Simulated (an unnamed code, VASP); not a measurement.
WC in VASP and in the unnamed code

```
CELL_PARAMETERS angstrom
2.82761 0.00000 0.00000
0.00000 2.89841 0.00000
0.00000 0.00000 26.71380
ATOMIC_POSITIONS crystal
W 0.00000 0.50000 0.28333
W 0.00000 0.00000 0.37571
W 0.00000 0.50000 0.46938
W 0.00000 0.00000 0.56311
W 0.00000 0.50000 0.65940
C 0.50000 0.50000 0.34267
C 0.50000 0.00000 0.43790
C 0.50000 0.50000 0.53161
C 0.50000 0.00000 0.62536
C 0.50000 0.50000 0.71154
```

Alike in both runs: functional PBEsol; k mesh 12 × 12 × 1; occupations gaussian, width 0.1 eV; no spin polarisation.

The unnamed code relaxed the structure, and its values are those at the end. VASP's run is a single point on that final structure, the one shown.

|  | VASP | unnamed code |
| --- | --- | --- |
| version | VASP 6.6.1 | unnamed code |
| potentials or method | VASP PAW PBE potentials, release 64 (W_sv, C) | scalar-relativistic, plane waves, PAW |
| plane-wave cutoff (eV) | 520 | 420 |
| valence electrons in the cell | 90 | 90 |

```csv
,VASP,unnamed code,unnamed code less VASP
gap on the k mesh at the Fermi level (eV),none,none,-
rms of the force components (eV/Å),0.023,0.004,-0.0198
```

VASP's potentials were made for PBE, not for PBEsol. A gap of «none» marks a metal or a gap that the smearing closes. The unnamed code's warnings: xc potential rough in thin density.

Neither program's run includes spin-orbit coupling.

Run times:

- unnamed code: 12 min of wall time on 1 thread of an Arm Neoverse N1, started by `dft run input.yaml --threads 1 --pin off --max-ram 2560MiB --backend cpu --events-out ev --progress --plain --runs-dir out`.

Each run was timed once on a host shared with other jobs, which can slow it. The unnamed code's time covers its whole relaxation, of 6 steps. The unnamed code was a development build. These times show the scale of the cost.
